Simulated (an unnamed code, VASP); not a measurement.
# Two plane-wave programs on Pt

The input INCAR:

```
  PREC = Accurate
  ENCUT = 520
  EDIFF = 1E-7
  ISMEAR = 0
  SIGMA = 0.15
  LREAL = False
  LASPH = True
  NELM = 100
  ALGO = Normal
  ISIF = 2
  LWAVE = False
  LCHARG = False
  GGA = PS
  NBANDS = 17
```

KPOINTS

```
regular mesh
0
Gamma
  18 18 10
```

File POSCAR:

```
Pt
1.0
    2.8524000000      0.0000000000      0.0000000000
   -1.4262000000      2.4702508617      0.0000000000
    0.0000000000      0.0000000000      4.8638000000
Pt
2
Direct
    0.6666666667      0.3333333333      0.7500000000
    0.3333333333      0.6666666667      0.2500000000
```

Input for the unnamed code:

```yaml
crystal:
  lattice:
    - [2.8524, 0.0, 0.0]
    - [-1.4262, 2.4702508617, 0.0]
    - [0.0, 0.0, 4.8638]
  atoms:
    - { symbol: Pt, position: [0.6666666667, 0.3333333333, 0.75] }
    - { symbol: Pt, position: [0.3333333333, 0.6666666667, 0.25] }
basis:
  ecutwfc: 420
kpoints:
  mp_grid: { grid: [18, 18, 10] }
hamiltonian:
  xc: pbesol
scf:
  occupations: { method: gaussian, width: 0.15 }
output:
  forces: true
  stress: true
  eigenvalues: true
```

Alike in both runs: task single point; functional PBEsol; k mesh 18 × 18 × 10; occupations gaussian, width 0.15 eV; no spin polarisation.

|  | VASP | unnamed code |
| --- | --- | --- |
| version | VASP 6.6.1 | unnamed code |
| potentials or method | VASP PAW PBE potentials, release 64 (Pt) | scalar-relativistic, plane waves, PAW |
| plane-wave cutoff (eV) | 520 | 420 |
| valence electrons in the cell | 20 | 36 |

|  | VASP | unnamed code | unnamed code less VASP |
| --- | --- | --- | --- |
| gap on the k mesh at the Fermi level (eV) | none | none | - |
| pressure (GPa) | -25.4 | -25.0 | +0.31 |
| traceless stress, the component that is largest in VASP (GPa) | 2.39 | 2.50 | +0.114 |

VASP's potentials were made for PBE, not for PBEsol. A gap of «none» marks a metal or a gap that the smearing closes. The functional is the same, so the differences come from potentials, cutoffs and numerics. VASP's potentials hold 20 valence electrons a cell and the unnamed code's 36, so a difference there can come from the potentials and not from the codes.

Spin-orbit coupling is off throughout.

Time and hardware:

- unnamed code: 12 s of wall time on 1 thread of an Arm Neoverse N1, started by `dft run input.yaml --threads 1 --pin off --max-ram 2048MiB --backend cpu --events-out ev --progress --plain --runs-dir out`.

Each time is that of a single run on a host shared with other jobs, which can slow it. A time includes anything else that the run computed. The unnamed code was a development build.
